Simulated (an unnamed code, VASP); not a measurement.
# Two plane-wave programs on WSe2

INCAR

```
SYSTEM = WSe2
ALGO = Normal
DIPOL = 0.5 0.5 0.358
EDIFF = 1E-6
ENCUT = 400
GGA = PS
GGA_COMPAT = .FALSE.
IDIPOL = 3
ISIF = 2
ISMEAR = 0
IVDW = 13
LASPH = .TRUE.
LCHARG = .TRUE.
LDIPOL = .TRUE.
LELF = .TRUE.
LREAL = .FALSE.
LVACPOTAV = .TRUE.
LVHAR = .TRUE.
LWAVE = .FALSE.
NBANDS = 20
NELM = 120
NELMDL = -8
PREC = Accurate
SIGMA = 0.04
```

The input KPOINTS:

```
k-points
0
G
  12 12 1
  0 0 0
```

The input POSCAR:

```
WSe2
1.0
    3.3033699307      0.0000000000      0.0000000000
   -1.6516849654      2.8608022781      0.0000000000
    0.0000000000      0.0000000000     25.0400000000
Se W
2 1
Direct
    0.6666666667      0.3333333333      0.2921362299
    0.6666666667      0.3333333333      0.4245221463
    0.3333333333      0.6666666667      0.3583385110
```

Input for the unnamed code:

```yaml
crystal:
  lattice:
    - [3.3033699307, 0.0, 0.0]
    - [-1.6516849654, 2.8608022781, 0.0]
    - [0.0, 0.0, 25.04]
  atoms:
    - { symbol: Se, position: [0.6666666667, 0.3333333333, 0.2921362299] }
    - { symbol: W, position: [0.3333333333, 0.6666666667, 0.358338511] }
    - { symbol: Se, position: [0.6666666667, 0.3333333333, 0.4245221463] }
basis:
  ecutwfc: 420
kpoints:
  mp_grid: { grid: [12, 12, 1] }
hamiltonian:
  xc: pbesol
  dispersion: d4
  pseudopotentials: { kind: paw, paw: { folder: soft_1 } }
scf:
  occupations: { method: gaussian, width: 0.04 }
  n_extra_bands: 7
  max_iter: 160
output:
  forces: true
  eigenvalues: true
  write_density: true
  write_potential: true
  elf: true
  volumetric_format: npy
efield:
  axis: 3
  dipole_correction: true
```

Alike in both runs: task single point; functional PBEsol; dispersion D4; k mesh 12 × 12 × 1; occupations gaussian, width 0.04 eV; no spin polarisation.

```csv
,VASP,unnamed code
version,VASP 6.6.1,unnamed code
potentials or method,"VASP PAW PBE potentials, release 64 (Se, W_sv), cutoff 400 eV","scalar-relativistic, plane waves, PAW"
valence electrons in the cell,26,46
```

```csv
,VASP,unnamed code,unnamed code less VASP
gap on the k mesh at the Fermi level (eV),1.55,1.55,+0.004
least direct gap on the mesh (eV),1.55,1.55,+0.004
rms of the force components (eV/Å),0.030,0.004,-0.0263
```

VASP's potentials were made for PBE, not for PBEsol, and the unnamed code warns of the same on its side. VASP's potentials hold 26 valence electrons a cell and the unnamed code's 46, so a difference there can come from the potentials and not from the codes. The unnamed code's warnings: xc potential rough in thin density.

Spin-orbit coupling is off throughout.

Run times:

- unnamed code: 15 s of wall time on 2 threads of an Intel Xeon Platinum 8259CL (Skylake/Cascade Lake), started by `dft run input.yaml --threads 2 --pin off --max-ram 5120MiB --backend cpu --events-out ev --progress --plain --runs-dir out`.

Each time is that of a single run on a shared host, so it is rough. A time includes anything else that the run computed. The unnamed code was a development build.
